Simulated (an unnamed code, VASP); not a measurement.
## One calculation of Si2W, two programs

```
CELL_PARAMETERS angstrom
-1.57133 1.57133 3.83372
1.57133 -1.57133 3.83372
1.57133 1.57133 -3.83372
ATOMIC_POSITIONS crystal
Si 0.33466 0.33466 0.00000
Si 0.66534 0.66534 0.00000
W 0.00000 0.00000 0.00000
```

Alike in both runs: task single point; functional LDA; k mesh 20 × 20 × 20; occupations gaussian, width 0.15 eV; no spin polarisation.

|  | VASP | unnamed code |
| --- | --- | --- |
| version | VASP 6.6.1 | unnamed code |
| potentials or method | VASP PAW LDA potentials, release 64 (Si, W_sv) | scalar-relativistic, plane waves, PAW |
| plane-wave cutoff (eV) | 520 | 420 |
| valence electrons in the cell | 22 | 22 |

```tsv
	VASP	unnamed code	unnamed code less VASP
gap on the k mesh at the Fermi level (eV)	none	none	-
pressure (GPa)	11.7	10.8	-0.81
traceless stress, the component that is largest in VASP (GPa)	0.98	0.96	-0.021
rms of the force components (eV/Å)	0.059	0.053	-0.0060
```

The unnamed code warns that its potentials were made for another functional, while VASP's fit it. LDA's correlation is that of Perdew and Zunger in VASP and of Perdew and Wang (1992) in the unnamed code. Atom by atom the forces differ by 0.006 eV/Å (rms over components). A gap of «none» marks a metal or a gap that the smearing closes.

Neither program's run includes spin-orbit coupling.

Time and hardware:

- unnamed code: 25 s of wall time on 2 threads of an Arm Neoverse N1, started by `dft run input.yaml --threads 2 --pin off --max-ram 4096MiB --backend cpu --events-out ev --progress --plain --runs-dir out`.

Each time is that of a single run on a shared host, so it is rough. A run may also have computed things that aren't shown. The unnamed code was a development build. These times show the scale of the cost.
